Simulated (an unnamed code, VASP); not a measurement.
One calculation of MoS2, two programs

```xyz
6
Lattice="3.1021 0.0000 0.0000 -1.5511 2.6865 0.0000 0.0000 0.0000 12.4535" Properties=species:S:1:pos:R:3 pbc="T T T"
Mo    0.0000    1.7910    3.1134
Mo    1.5511    0.8955    9.3401
S     0.0000    1.7910    7.7273
S     1.5511    0.8955    1.5005
S     0.0000    1.7910   10.9530
S     1.5511    0.8955    4.7262
```

Change from the starting cell: strain -0.015 along x and y, +0.030 along z, atoms carried along.

Alike in both runs: task single point; functional PBE; dispersion D3(BJ); k mesh 12 × 12 × 4; occupations gaussian, width 0.05 eV; no spin polarisation.

|  | VASP | unnamed code |
| --- | --- | --- |
| version | VASP 6.6.1 | unnamed code |
| potentials or method | VASP PAW PBE potentials, release 64 (Mo_sv, S) | scalar-relativistic, plane waves, PAW |
| plane-wave cutoff (eV) | 520 | 420 |
| valence electrons in the cell | 52 | 52 |

The unnamed code gave:

| Item | Value |
| --- | --- |
| gap on the k mesh at the Fermi level (eV) | 0.95 |
| least direct gap on the mesh (eV) | 1.93 |
| pressure (GPa) | -0.4 |
| traceless stress, the component that is largest in VASP (GPa) | -5.71 |
| rms of the force components (eV/Å) | 0.246 |

**Question.** What did VASP give for the same quantities?

**Answer.** gap on the k mesh at the Fermi level (eV): 0.97; least direct gap on the mesh (eV): 1.93; pressure (GPa): -0.5; traceless stress, the component that is largest in VASP (GPa): -5.76; rms of the force components (eV/Å): 0.252.

Atom by atom the forces differ by 0.006 eV/Å (rms over components).

Cost of the runs:

- unnamed code: 4.7 s of wall time on 2 threads of an Intel Xeon at 2.7 GHz, started by `dft run input.yaml --threads 2 --pin off --max-ram 5120MiB --backend cpu --events-out ev --progress --plain --runs-dir out`.

Each time is that of a single run on a shared host, so it is rough. A time includes anything else that the run computed. The unnamed code was a development build.
